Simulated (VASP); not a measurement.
# TaSnO (P-6m2) in VASP: a series of runs

TaSnO is run at these levels: PBE; tasks: single point.

All numbers are computed with VASP 6.6.1; they aren't measurements. Logs are shortened: lines on timing, memory, paths and dates and some standing lists are left out, and cuts for length are marked.

## 1. The cell of the first run

The structure is hexagonal, space group P-6m2 (No. 187). The conventional cell has a = 4.671 Å, b = 4.671 Å, c = 2.912 Å, α = 90.00°, β = 90.00°, γ = 120.00°. Ta (site symmetry -6m2) has 3 Sn at 2.70 Å and 2 Ta at 2.91 Å and 6 O at 3.06 Å within 3.6 Å. Sn (site symmetry -6m2) has 3 Ta at 2.70 Å and 2 Sn at 2.91 Å and 6 O at 3.06 Å within 3.6 Å. Within 3.8 Å of O (site symmetry -6m2) lie 2 O at 2.91 Å and 6 Sn at 3.06 Å and 6 Ta at 3.06 Å.

The cell was generated, and may not be a known phase.

## 2. Single point, PBE

Input file INCAR:

```
ALGO     = Normal         # electronic algorithm
EDIFF    = 1E-6           # SCF threshold, eV
ENCUT    = 600            # plane-wave cutoff, eV
GGA      = PE             # functional
GGA_COMPAT= False        
ISIF     = 2              # what is computed and relaxed
ISMEAR   = 0              # smearing method
LASPH    = True           # aspherical terms in the spheres
LCHARG   = False          # write CHGCAR
LREAL    = False          # projectors in reciprocal space
LWAVE    = False          # write WAVECAR
NBANDS   = 22             # bands
NELM     = 120            # most SCF steps
PREC     = Accurate       # precision mode
SIGMA    = 0.2            # smearing width, eV
```

Input file KPOINTS:

```
k-points
0
Gamma
  5 5 5
```

Input file POSCAR:

```
TaSnO
1.0
    4.6711538304     -0.0000000032      0.0000000000
   -2.3355769124      4.0453378837      0.0000000000
    0.0000000000      0.0000000000      2.9120483688
Ta Sn O
1 1 1
Direct
    0.6666666667      0.3333333333      0.5000000000
    0.0000000000      0.0000000000      0.5000000000
    0.3333333333      0.6666666667      0.0000000000
```

Potentials or basis: VASP PAW PBE potentials, release 64 (Ta_pv, Sn_d, O).

Run with:

```
> cat potpaw_PBE.64/Ta_pv/POTCAR potpaw_PBE.64/Sn_d/POTCAR potpaw_PBE.64/O/POTCAR > POTCAR
> mpirun -np 1 vasp_std > vasp.out
```

OUTCAR:

```text
EDIFF = 1E-6
   ENCUT = 600
   GGA = PE
   ISIF = 2
   ISMEAR = 0
   LASPH = True
   LREAL = False
   NELM = 120
   PREC = Accurate

 ion  position               nearest neighbor table
   1  0.667  0.333  0.500-   2 2.70   2 2.70   2 2.70
   2  0.000  0.000  0.500-   1 2.70   1 2.70   1 2.70
   3  0.333  0.667  0.000-

  LATTYP: Found a hexagonal cell.
 ALAT       =     4.6711538304
 C/A-ratio  =     0.6234109333

  Lattice vectors:

 A1 = (   4.6711538304,  -0.0000000032,   0.0000000000)
 A2 = (  -2.3355769124,   4.0453378837,   0.0000000000)
 A3 = (   0.0000000000,   0.0000000000,   2.9120483688)

Analysis of symmetry for initial positions (statically):
=====================================================================
 Subroutine PRICEL returns:
 Original cell was already a primitive cell.

 Routine SETGRP: Setting up the symmetry group for a
 hexagonal supercell.

 Subroutine GETGRP returns: Found 12 space group operations
 (whereof 12 operations were pure point group operations)
 out of a pool of 24 trial point group operations.

The static configuration has the point symmetry D_3h.

Analysis of symmetry for dynamics (positions and initial velocities):
=====================================================================
 Subroutine PRICEL returns:
 Original cell was already a primitive cell.

 Routine SETGRP: Setting up the symmetry group for a
 hexagonal supercell.

 Subroutine GETGRP returns: Found 12 space group operations
 (whereof 12 operations were pure point group operations)
 out of a pool of 24 trial point group operations.

The dynamic configuration has the point symmetry D_3h.

 Subroutine INISYM returns: Found 12 space group operations
 (whereof 12 operations are pure point group operations),
 and found     1 'primitive' translations

----------------------------------------------------------------------------------------

                                     Primitive cell

  volume of cell :      55.0272

  direct lattice vectors                    reciprocal lattice vectors
     4.671153830 -0.000000003  0.000000000     0.214079869  0.123599070  0.000000000
    -2.335576912  4.045337884  0.000000000     0.000000000  0.247198140  0.000000000
     0.000000000  0.000000000  2.912048369     0.000000000  0.000000000  0.343400889

  length of vectors
     4.671153830  4.671153830  2.912048369     0.247198140  0.247198140  0.343400889

  position of ions in fractional coordinates (direct lattice)
     0.666666667  0.333333333  0.500000000
     0.000000000  0.000000000  0.500000000
     0.333333333  0.666666667  0.000000000

  ion indices of the primitive-cell ions
   primitive index   ion index
                 1           1
                 2           2
                 3           3

----------------------------------------------------------------------------------------

 KPOINTS: k-points

Automatic generation of k-mesh.
 Grid dimensions read from file:
 generate k-points for:    5    5    5

 Generating k-lattice:

  Cartesian coordinates                     Fractional coordinates (reciprocal lattice)
     0.042815974  0.024719814  0.000000000     0.200000000 -0.000000000  0.000000000
     0.000000000  0.049439628  0.000000000     0.000000000  0.200000000  0.000000000
     0.000000000  0.000000000  0.068680178     0.000000000  0.000000000  0.200000000

  Length of vectors
     0.049439628  0.049439628  0.068680178

  Shift w.r.t. Gamma in fractional coordinates (k-lattice)
     0.000000000  0.000000000  0.000000000

 Subroutine IBZKPT returns following result:
 ===========================================

 Found     15 irreducible k-points:

 Following reciprocal coordinates:
            Coordinates               Weight
  0.000000  0.000000  0.000000      1.000000
  0.200000 -0.000000  0.000000      6.000000
  0.400000  0.000000  0.000000      6.000000
  0.200000  0.200000  0.000000      6.000000
  0.400000  0.200000  0.000000      6.000000
  0.000000  0.000000  0.200000      2.000000
  0.200000 -0.000000  0.200000     12.000000
  0.400000  0.000000  0.200000     12.000000
  0.200000  0.200000  0.200000     12.000000
  0.400000  0.200000  0.200000     12.000000
  0.000000  0.000000  0.400000      2.000000
  0.200000 -0.000000  0.400000     12.000000
  0.400000  0.000000  0.400000     12.000000
  0.200000  0.200000  0.400000     12.000000
  0.400000  0.200000  0.400000     12.000000
   k-points           NKPTS =     15   k-points in BZ     NKDIM =     15   number of bands    NBANDS=     22
   number of dos      NEDOS =    301   number of ions     NIONS =      3
   total plane-waves  NPLWV =  38400
   dimension x,y,z NGX =    40 NGY =   40 NGZ =   24
   dimension x,y,z NGXF=    80 NGYF=   80 NGZF=   48
   ions per type =               1   1   1
   NGX,Y,Z   is equivalent  to a cutoff of  14.24, 14.24, 13.70 a.u.
   NGXF,Y,Z  is equivalent  to a cutoff of  28.47, 28.47, 27.40 a.u.
 SYSTEM =  unknown system
   PREC   = accura    normal or accurate (medium, high low for compatibility)
   ISTART =      0    job   : 0-new  1-cont  2-samecut
   ICHARG =      2    charge: 1-file 2-atom 10-const
   ISPIN  =      1    spin polarized calculation?
   LNONCOLLINEAR =      F non collinear calculations
   LSORBIT =      F    spin-orbit coupling
   LASPH  =      T    aspherical Exc in radial PAW
   ENCUT  =  600.0 eV  44.10 Ry    6.64 a.u.   9.33  9.33  5.82*2*pi/ulx,y,z
   NELM   =    120;   NELMIN=  2; NELMDL= -5     # of ELM steps
   EDIFF  = 0.1E-05   stopping-criterion for ELM
   LREAL  =      F    real-space projection
   EDIFFG = 0.1E-04   stopping-criterion for IOM
   NSW    =      0    number of steps for IOM
   IBRION =     -1    ionic relax: 0-MD 1-quasi-New 2-CG
   NFREE  =      0    steps in history (QN), initial steepest desc. (CG)
   ISIF   =      2    stress and relaxation
   ISYM   =      2    0-nonsym 1-usesym 2-fastsym
   POTIM  = 0.5000    time-step for ionic-motion
   TEBEG  =    0.0;   TEEND  =   0.0 temperature during run
   PSTRESS=    0.0 pullay stress
   NELECT =      31.0000    total number of electrons
   NUPDOWN=      -1.0000    fix difference up-down
   EMIN   =  10.00;   EMAX   =-10.00  energy-range for DOS
   EFERMI =   0.00;   METHOD = LEGACY
   ISMEAR =     0;   SIGMA  =   0.20  broadening in eV -4-tet -1-fermi 0-gaus
   EFERMI_NEDOS =   21; number of points for ismear=-14 and -15
   IALGO  =     38    algorithm
   IMIX   =      4    mixing-type and parameters
     AMIX     =   0.40;   BMIX     =  1.00
     AMIX_MAG =   1.60;   BMIX_MAG =  1.00
  volume/ion in A,a.u.               =      18.34       123.78
  Fermi-wavevector in a.u.,A,eV,Ry     =   1.352082  2.555064 24.873143  1.828124
  Thomas-Fermi vector in A             =   2.479450
   LORBIT       =      0    0 simple, 1 ext, 2 COOP (PROOUT), +10 PAW based schemes
   GGA     = PE    functional components
   LHFCALC =     F    Hartree Fock is set to
   AEXX    =    0.0000 exact exchange contribution
   IVDW    =     0    specifies the selected vdW correction
   LEPSILON=     F    determine dielectric tensor
   LRPA    =     F    only Hartree local field effects (RPA)
 non-spin polarized calculation
 Gauss-broadening in eV      SIGMA  =   0.20
  energy-cutoff  :      600.00
  volume of cell :       55.03
 maximum number of plane-waves:      1854
 NGX is ok and might be reduce to    40
   NGX = 19   NGY = 19   NGZ = 11

 number of electron      30.9999997 magnetization

 Free energy of the ion-electron system (eV)
  ---------------------------------------------------
  ext. energy  EPLUGINS =         0.00000000
  ---------------------------------------------------
  free energy    TOTEN  =       -18.08329683 eV

  energy without entropy =      -18.00023961  energy(sigma->0) =      -18.04176822

 E-fermi :   5.5363     XC(G=0): -11.1328

 val. band max:        5.4630381383   @ k =   0.2000  -0.0000   0.2000
 cond. band min:       5.5555673941   @ k =   0.4000   0.2000   0.0000
 fundamental gap:      0.0925292558
 Fermi energy:         5.5362986600

 k-point     1 :       0.0000    0.0000    0.0000
  band No.  band energies     occupation
      1     -29.1477      2.00000
      2     -29.1477      2.00000
      3     -28.6330      2.00000
      4     -15.6073      2.00000
      5     -15.1399      2.00000
      6     -15.1399      2.00000
[... 14 lines left out ...]
     21       9.9338      0.00000
     22      14.6753      0.00000

 k-point     2 :       0.2000   -0.0000    0.0000
  band No.  band energies     occupation
      1     -29.1494      2.00000
      2     -29.1474      2.00000
      3     -28.6331      2.00000
      4     -15.6038      2.00000
      5     -15.1535      2.00000
      6     -15.1450      2.00000
[... 14 lines left out ...]
     21      11.3383      0.00000
     22      14.9884      0.00000

 k-point     3 :       0.4000    0.0000    0.0000
  band No.  band energies     occupation
      1     -29.1522      2.00000
      2     -29.1468      2.00000
      3     -28.6331      2.00000
      4     -15.5979      2.00000
      5     -15.1765      2.00000
      6     -15.1533      2.00000
[... 14 lines left out ...]
     21      12.1246      0.00000
     22      15.1599      0.00000

 k-point     4 :       0.2000    0.2000    0.0000
  band No.  band energies     occupation
      1     -29.1512      2.00000
      2     -29.1474      2.00000
      3     -28.6331      2.00000
      4     -15.5991      2.00000
      5     -15.1689      2.00000
      6     -15.1550      2.00000
[... 14 lines left out ...]
     21      12.5571      0.00000
     22      14.4285      0.00000

 k-point     5 :       0.4000    0.2000    0.0000
  band No.  band energies     occupation
      1     -29.1521      2.00000
      2     -29.1476      2.00000
      3     -28.6331      2.00000
      4     -15.5962      2.00000
      5     -15.1775      2.00000
      6     -15.1627      2.00000
[... 192 lines left out ...]
 k-point    13 :       0.4000    0.0000    0.4000
  band No.  band energies     occupation
      1     -29.2130      2.00000
      2     -29.0894      2.00000
      3     -29.0849      2.00000
      4     -15.3055      2.00000
      5     -15.3040      2.00000
      6     -15.1526      2.00000
[... 14 lines left out ...]
     21       9.4114      0.00000
     22      13.4232      0.00000

 k-point    14 :       0.2000    0.2000    0.4000
  band No.  band energies     occupation
      1     -29.2131      2.00000
      2     -29.0887      2.00000
      3     -29.0853      2.00000
      4     -15.3073      2.00000
      5     -15.3017      2.00000
      6     -15.1494      2.00000
[... 14 lines left out ...]
     21       9.9944      0.00000
     22      13.2339      0.00000

 k-point    15 :       0.4000    0.2000    0.4000
  band No.  band energies     occupation
      1     -29.2130      2.00000
      2     -29.0895      2.00000
      3     -29.0853      2.00000
      4     -15.3097      2.00000
      5     -15.3008      2.00000
      6     -15.1520      2.00000
[... 14 lines left out ...]
     21       9.4063      0.00000
     22      13.3577      0.00000

------------------------ aborting loop because EDIFF is reached ----------------------------------------

  FORCE on cell =-STRESS in cart. coord.  units (eV):
  Direction    XX          YY          ZZ          XY          YZ          ZX
  --------------------------------------------------------------------------------------
  -------------------------------------------------------------------------------------
  Total       -0.0596090     -0.0596090     -0.0458018     -0.0000000      0.0000000      0.0000000
  in kB       -1.7355807     -1.7355807     -1.3335682     -0.0000000      0.0000000      0.0000000
  external PRESSURE =      -1.6015765 kB  Pullay stress =       0.0000000 kB

 VOLUME and BASIS-vectors are now :
 -----------------------------------------------------------------------------
  energy-cutoff  :      600.00
  volume of cell :       55.03
      direct lattice vectors                 reciprocal lattice vectors
     4.671153830 -0.000000003  0.000000000     0.214079869  0.123599070  0.000000000
    -2.335576912  4.045337884  0.000000000     0.000000000  0.247198140  0.000000000
     0.000000000  0.000000000  2.912048369     0.000000000  0.000000000  0.343400889

 POSITION                                       TOTAL-FORCE (eV/Angst)
 -----------------------------------------------------------------------------------
      2.33558      1.34845      1.45602        -0.000000      0.000000      0.000000
      0.00000      0.00000      1.45602         0.000000      0.000000      0.000000
      0.00000      2.69689      0.00000        -0.000000      0.000000      0.000000
 -----------------------------------------------------------------------------------
    total drift:                               -0.000000      0.000000      0.000000

  FREE ENERGIE OF THE ION-ELECTRON SYSTEM (eV)
  ---------------------------------------------------
  free  energy   TOTEN  =       -18.0832968319 eV

  energy  without entropy=      -18.0002396127  energy(sigma->0) =      -18.04176822
```

It took 26 s on 1 thread of Intel Xeon (Emerald Rapids), shared host; peak memory 0.2 GiB.

What came out:

| Quantity | Value |
| --- | --- |
| Free energy | -18.0833 eV |
| Pressure | -0.2 GPa |
| Band gap on the k mesh | zero (an odd number of electrons rules out a gap without spin polarisation) |

Caveat: the k points lie up to 0.43 Å⁻¹ apart, too coarse for converged energies and pressures of a metal; spin-orbit coupling is left out, which moves the levels of the heavy elements.

## 3. Single point, PBE

This run uses another cell than the first one, of 18.28 Å³/atom.

Input file INCAR:

```
ALGO = Normal ; EDIFF = 1E-6
ENCUT = 600 ; GGA = PE
GGA_COMPAT = False ; ISIF = 2
ISMEAR = 0 ; LASPH = True
LCHARG = False ; LREAL = False
LWAVE = False ; NBANDS = 22
NELM = 120 ; PREC = Accurate
SIGMA = 0.2
```

Input file KPOINTS:

```
k-points
0
Gamma
  6 6 5
```

Input file POSCAR:

```
TaSnO
1.0
    4.6659290205      0.0000000000      0.0000000000
   -2.3329645103      4.0408130640      0.0000000000
    0.0000000000      0.0000000000      2.9089381445
Ta Sn O
1 1 1
Direct
    0.3333333333      0.6666666667      0.5000000000
    0.6666666667      0.3333333333      0.5000000000
    0.0000000000      0.0000000000      0.0000000000
```

Potentials or basis: VASP PAW PBE potentials, release 64 (Ta_pv, Sn_d, O).

Run with:

```
> cat potpaw_PBE.64/Ta_pv/POTCAR potpaw_PBE.64/Sn_d/POTCAR potpaw_PBE.64/O/POTCAR > POTCAR
> mpirun -np 1 vasp_std > vasp.out
```

Wall time 29 s (1 thread of Intel Xeon 8481C, shared host); peak memory 0.21 GiB.

It converged, with:

```
Free energy            : -18.1011 eV
Pressure               : 0.0 GPa
Band gap on the k mesh : zero (an odd number of electrons rules out a gap without spin polarisation)
```

Stress tensor (GPa, compression positive):
```
 0.05  0.00  0.00
 0.00  0.05  0.00
 0.00  0.00 -0.05
```

Levels at points of the mesh, in eV from the Fermi level:
```csv
k point,band 14,band 15,band 16,band 17,band 18,band 19
"(0.00, 0.00, 0.00)",-0.61,-0.61,-0.41,3.25,3.25,4.02
"(0.50, 0.00, 0.00)",-0.70,-0.64,-0.46,1.39,3.06,3.23
```

Caveat: the k points lie up to 0.43 Å⁻¹ apart, too coarse for converged energies and pressures of a metal; spin-orbit coupling is left out, which moves the levels of the heavy elements.

The gap in the log of VASP goes by the Fermi energy; the results here count the filled bands.